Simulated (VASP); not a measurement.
# Ag (Pm-3m) in VASP: single point with PBEsol

Aim: the single point of Ag with PBEsol.

Program: VASP 6.6.1. These are calculated values, not measurements. Logs are shortened: lines on timing, memory, paths and dates and some standing lists are left out, and cuts for length are marked.

## (1) The cell of the first run

It takes space group Pm-3m (No. 221, cubic). The conventional cell has a = 3.124 Å, b = 3.124 Å, c = 3.124 Å, α = 90.00°, β = 90.00°, γ = 90.00°. Ag (site symmetry m-3m) has 6 Ag at 3.12 Å within 4.1 Å.

## (2) Single point, PBEsol

INCAR reads:

```
ALGO = Normal
EDIFF = 1E-6
ENCUT = 500
GGA = PS
GGA_COMPAT = False
ISIF = 2
ISMEAR = 1
LASPH = True
LCHARG = False
LREAL = False
LWAVE = False
NBANDS = 18
NELM = 120
PREC = Accurate
SIGMA = 0.1
```

KPOINTS reads:

```
k-points
0
Gamma
  5 5 5
```

POSCAR reads:

```
Ag
1.0
    0.0000000000      3.1239880000      3.1239880000
    3.1239880000      0.0000000000      3.1239880000
    3.1239880000      3.1239880000      0.0000000000
Ag
2
Direct
    0.7500000000      0.7500000000      0.7500000000
    0.2500000000      0.2500000000      0.2500000000
```

Potentials or basis: VASP PAW PBE potentials, release 64 (Ag).

Command:

```
$ cat potpaw_PBE.64/Ag/POTCAR > POTCAR
$ mpirun -np 1 vasp_std > vasp.out
```

OUTCAR:

```text
EDIFF = 1E-6
   ENCUT = 500
   GGA = PS
   ISIF = 2
   ISMEAR = 1
   LASPH = True
   LREAL = False
   NELM = 120
   PREC = Accurate

 ion  position               nearest neighbor table
   1  0.750  0.750  0.750-   2 3.12   2 3.12   2 3.12   2 3.12   2 3.12   2 3.12
   2  0.250  0.250  0.250-   1 3.12   1 3.12   1 3.12   1 3.12   1 3.12   1 3.12

  LATTYP: Found a face centered cubic cell.
 ALAT       =     6.2479760000

  Lattice vectors:

 A1 = (   0.0000000000,   3.1239880000,   3.1239880000)
 A2 = (   3.1239880000,   0.0000000000,   3.1239880000)
 A3 = (   3.1239880000,   3.1239880000,   0.0000000000)

Analysis of symmetry for initial positions (statically):
=====================================================================
 Subroutine PRICEL returns following result:

  LATTYP: Found a simple cubic cell.
 ALAT       =     3.1239880000

  Lattice vectors:

 A1 = (  -3.1239880000,   0.0000000000,   0.0000000000)
 A2 = (   0.0000000000,   0.0000000000,   3.1239880000)
 A3 = (   0.0000000000,   3.1239880000,   0.0000000000)

   2 primitive cells build up your supercell.

 Routine SETGRP: Setting up the symmetry group for a
 face centered cubic supercell.

 Subroutine GETGRP returns: Found 48 space group operations
 (whereof 48 operations were pure point group operations)
 out of a pool of 48 trial point group operations.

The static configuration has the point symmetry O_h .

Analysis of symmetry for dynamics (positions and initial velocities):
=====================================================================
 Subroutine PRICEL returns following result:

  LATTYP: Found a simple cubic cell.
 ALAT       =     3.1239880000

  Lattice vectors:

 A1 = (  -3.1239880000,   0.0000000000,   0.0000000000)
 A2 = (   0.0000000000,   0.0000000000,   3.1239880000)
 A3 = (   0.0000000000,   3.1239880000,   0.0000000000)

   2 primitive cells build up your supercell.

 Routine SETGRP: Setting up the symmetry group for a
 face centered cubic supercell.

 Subroutine GETGRP returns: Found 48 space group operations
 (whereof 48 operations were pure point group operations)
 out of a pool of 48 trial point group operations.

The dynamic configuration has the point symmetry O_h .

 Subroutine INISYM returns: Found 48 space group operations
 (whereof 48 operations are pure point group operations),
 and found     2 'primitive' translations

----------------------------------------------------------------------------------------

                                     Primitive cell

  volume of cell :      30.4879

  direct lattice vectors                    reciprocal lattice vectors
    -3.123988000  0.000000000  0.000000000    -0.320103662  0.000000000  0.000000000
     0.000000000  0.000000000  3.123988000     0.000000000  0.000000000  0.320103662
     0.000000000  3.123988000  0.000000000     0.000000000  0.320103662  0.000000000

  length of vectors
     3.123988000  3.123988000  3.123988000     0.320103662  0.320103662  0.320103662

  position of ions in fractional coordinates (direct lattice)
     0.500000000  0.500000000  0.500000000

  ion indices of the primitive-cell ions
   primitive index   ion index
                 1           1

----------------------------------------------------------------------------------------

 KPOINTS: k-points

Automatic generation of k-mesh.
 Grid dimensions read from file:
 generate k-points for:    5    5    5

 Generating k-lattice:

  Cartesian coordinates                     Fractional coordinates (reciprocal lattice)
    -0.032010366  0.032010366  0.032010366     0.200000000  0.000000000  0.000000000
     0.032010366 -0.032010366  0.032010366     0.000000000  0.200000000  0.000000000
     0.032010366  0.032010366 -0.032010366     0.000000000  0.000000000  0.200000000

  Length of vectors
     0.055443581  0.055443581  0.055443581

  Shift w.r.t. Gamma in fractional coordinates (k-lattice)
     0.000000000  0.000000000  0.000000000

 Subroutine IBZKPT returns following result:
 ===========================================

 Found     10 irreducible k-points:

 Following reciprocal coordinates:
            Coordinates               Weight
  0.000000  0.000000  0.000000      1.000000
  0.200000  0.000000  0.000000      8.000000
  0.400000  0.000000  0.000000      8.000000
  0.200000  0.200000  0.000000      6.000000
  0.400000  0.200000  0.000000     24.000000
 -0.400000  0.200000  0.000000     24.000000
 -0.200000  0.200000  0.000000     12.000000
  0.400000  0.400000  0.000000      6.000000
 -0.400000  0.400000  0.000000     12.000000
 -0.400000  0.400000  0.200000     24.000000
   k-points           NKPTS =     10   k-points in BZ     NKDIM =     10   number of bands    NBANDS=     18
   number of dos      NEDOS =    301   number of ions     NIONS =      2
   total plane-waves  NPLWV =  32768
   dimension x,y,z NGX =    32 NGY =   32 NGZ =   32
   dimension x,y,z NGXF=    64 NGYF=   64 NGZF=   64
   ions per type =               2
   NGX,Y,Z   is equivalent  to a cutoff of  12.04, 12.04, 12.04 a.u.
   NGXF,Y,Z  is equivalent  to a cutoff of  24.08, 24.08, 24.08 a.u.
 SYSTEM =  unknown system
   PREC   = accura    normal or accurate (medium, high low for compatibility)
   ISTART =      0    job   : 0-new  1-cont  2-samecut
   ICHARG =      2    charge: 1-file 2-atom 10-const
   ISPIN  =      1    spin polarized calculation?
   LNONCOLLINEAR =      F non collinear calculations
   LSORBIT =      F    spin-orbit coupling
   LASPH  =      T    aspherical Exc in radial PAW
   ENCUT  =  500.0 eV  36.75 Ry    6.06 a.u.   8.06  8.06  8.06*2*pi/ulx,y,z
   NELM   =    120;   NELMIN=  2; NELMDL= -5     # of ELM steps
   EDIFF  = 0.1E-05   stopping-criterion for ELM
   LREAL  =      F    real-space projection
   EDIFFG = 0.1E-04   stopping-criterion for IOM
   NSW    =      0    number of steps for IOM
   IBRION =     -1    ionic relax: 0-MD 1-quasi-New 2-CG
   NFREE  =      0    steps in history (QN), initial steepest desc. (CG)
   ISIF   =      2    stress and relaxation
   ISYM   =      2    0-nonsym 1-usesym 2-fastsym
   POTIM  = 0.5000    time-step for ionic-motion
   TEBEG  =    0.0;   TEEND  =   0.0 temperature during run
   PSTRESS=    0.0 pullay stress
   NELECT =      22.0000    total number of electrons
   NUPDOWN=      -1.0000    fix difference up-down
   EMIN   =  10.00;   EMAX   =-10.00  energy-range for DOS
   EFERMI =   0.00;   METHOD = LEGACY
   ISMEAR =     1;   SIGMA  =   0.10  broadening in eV -4-tet -1-fermi 0-gaus
   EFERMI_NEDOS =   21; number of points for ismear=-14 and -15
   IALGO  =     38    algorithm
   IMIX   =      4    mixing-type and parameters
     AMIX     =   0.40;   BMIX     =  1.00
     AMIX_MAG =   1.60;   BMIX_MAG =  1.00
  volume/ion in A,a.u.               =      30.49       205.74
  Fermi-wavevector in a.u.,A,eV,Ry     =   1.165457  2.202395 18.480667  1.358291
  Thomas-Fermi vector in A             =   2.301983
   LORBIT       =      0    0 simple, 1 ext, 2 COOP (PROOUT), +10 PAW based schemes
   GGA     = PS    functional components
   LHFCALC =     F    Hartree Fock is set to
   AEXX    =    0.0000 exact exchange contribution
   IVDW    =     0    specifies the selected vdW correction
   LEPSILON=     F    determine dielectric tensor
   LRPA    =     F    only Hartree local field effects (RPA)
 non-spin polarized calculation
 Methfessel and Paxton  Order N= 1 SIGMA  =   0.10
  energy-cutoff  :      500.00
  volume of cell :       60.98
 maximum number of plane-waves:      1562
   NGX = 17   NGY = 17   NGZ = 17

 number of electron      22.0000000 magnetization

 Free energy of the ion-electron system (eV)
  ---------------------------------------------------
  ext. energy  EPLUGINS =         0.00000000
  ---------------------------------------------------
  free energy    TOTEN  =        -4.55339019 eV

  energy without entropy =       -4.54797408  energy(sigma->0) =       -4.55158482

 E-fermi :   2.2775     XC(G=0):  -9.2089

 val. band max:        2.2775277056   @ k =  -0.4000   0.2000   0.0000
 cond. band min:       2.6363374680   @ k =   0.4000   0.0000   0.0000
 fundamental gap:      0.3588097625
 Fermi energy:         2.2775278001

 k-point     1 :       0.0000    0.0000    0.0000
  band No.  band energies     occupation
      1      -2.1620      2.00000
      2      -1.9678      2.00000
      3      -1.9678      2.00000
      4      -1.6204      2.00000
      5      -1.6204      2.00000
      6      -1.6204      2.00000
[... 10 lines left out ...]
     17      13.5449      0.00000
     18      13.5449      0.00000

 k-point     2 :       0.2000    0.0000    0.0000
  band No.  band energies     occupation
      1      -1.8303      2.00000
      2      -1.8303      2.00000
      3      -1.6786      2.00000
      4      -1.5633      2.00000
      5      -1.4955      2.00000
      6      -1.4955      2.00000
[... 10 lines left out ...]
     17      12.2377      0.00000
     18      12.3235      0.00000

 k-point     3 :       0.4000    0.0000    0.0000
  band No.  band energies     occupation
      1      -1.4418      2.00000
      2      -1.4418      2.00000
      3      -1.3721      2.00000
      4      -1.1982      2.00000
      5      -1.1982      2.00000
      6      -1.1179      2.00000
[... 10 lines left out ...]
     17      10.7992      0.00000
     18      11.1557      0.00000

 k-point     4 :       0.2000    0.2000    0.0000
  band No.  band energies     occupation
      1      -1.9189      2.00000
      2      -1.8863      2.00000
      3      -1.7031      2.00000
      4      -1.3831      2.00000
      5      -1.3831      2.00000
      6      -1.2838      2.00000
[... 81 lines left out ...]
      4      -1.4408      2.00000
      5      -0.9364      2.00000
      6      -0.9364      2.00000
[... 10 lines left out ...]
     17      16.4379      0.00000
     18      16.4379      0.00000

 k-point     9 :      -0.4000    0.4000    0.0000
  band No.  band energies     occupation
      1      -1.7210      2.00000
      2      -1.6982      2.00000
      3      -1.6077      2.00000
      4      -1.4075      2.00000
      5      -1.0748      2.00000
      6      -0.9950      2.00000
[... 10 lines left out ...]
     17      15.6134      0.00000
     18      15.8503      0.00000

 k-point    10 :      -0.4000    0.4000    0.2000
  band No.  band energies     occupation
      1      -1.7215      2.00000
      2      -1.5757      2.00000
      3      -1.5128      2.00000
      4      -1.2901      2.00000
      5      -1.1515      2.00000
      6      -0.9687      2.00000
[... 10 lines left out ...]
     17      12.3173      0.00000
     18      15.3472      0.00000

------------------------ aborting loop because EDIFF is reached ----------------------------------------

  FORCE on cell =-STRESS in cart. coord.  units (eV):
  Direction    XX          YY          ZZ          XY          YZ          ZX
  --------------------------------------------------------------------------------------
  -------------------------------------------------------------------------------------
  Total       -4.0707992     -4.0707992     -4.0707992      0.0000000     -0.0000000      0.0000000
  in kB     -106.9626603   -106.9626603   -106.9626603      0.0000000     -0.0000000      0.0000000
  external PRESSURE =    -106.9626603 kB  Pullay stress =       0.0000000 kB

 VOLUME and BASIS-vectors are now :
 -----------------------------------------------------------------------------
  energy-cutoff  :      500.00
  volume of cell :       60.98
      direct lattice vectors                 reciprocal lattice vectors
     0.000000000  3.123988000  3.123988000    -0.160051831  0.160051831  0.160051831
     3.123988000  0.000000000  3.123988000     0.160051831 -0.160051831  0.160051831
     3.123988000  3.123988000  0.000000000     0.160051831  0.160051831 -0.160051831

 POSITION                                       TOTAL-FORCE (eV/Angst)
 -----------------------------------------------------------------------------------
      4.68598      4.68598      4.68598        -0.000000      0.000000     -0.000000
      1.56199      1.56199      1.56199         0.000000     -0.000000      0.000000
 -----------------------------------------------------------------------------------
    total drift:                               -0.000000     -0.000000      0.000000

  FREE ENERGIE OF THE ION-ELECTRON SYSTEM (eV)
  ---------------------------------------------------
  free  energy   TOTEN  =        -4.5533901887 eV

  energy  without entropy=       -4.5479740832  energy(sigma->0) =       -4.55158482
```

Run time: 17 s. Hardware: 1 thread of Intel Xeon 8259CL, shared host; peak memory 0.17 GiB.

Results:

```yaml
Free_energy: -4.5534 eV
Pressure: -10.7 GPa
Band_gap_on_the_k_mesh: zero (band 11 reaches 2.96 eV, above the bottom of band 12 at 2.28 eV)
```

Levels at points of the mesh, in eV from the Fermi level:
```tsv
k point	band 7	band 8	band 9	band 10	band 11	band 12	band 13	band 14	band 15	band 16
(0.00, 0.00, 0.00)	-2.75	-2.75	-2.75	-2.33	-2.33	6.60	6.60	6.60	9.11	9.61
```

Caveat: the PAW data sets were made with another functional, which shifts forces and pressure a little.
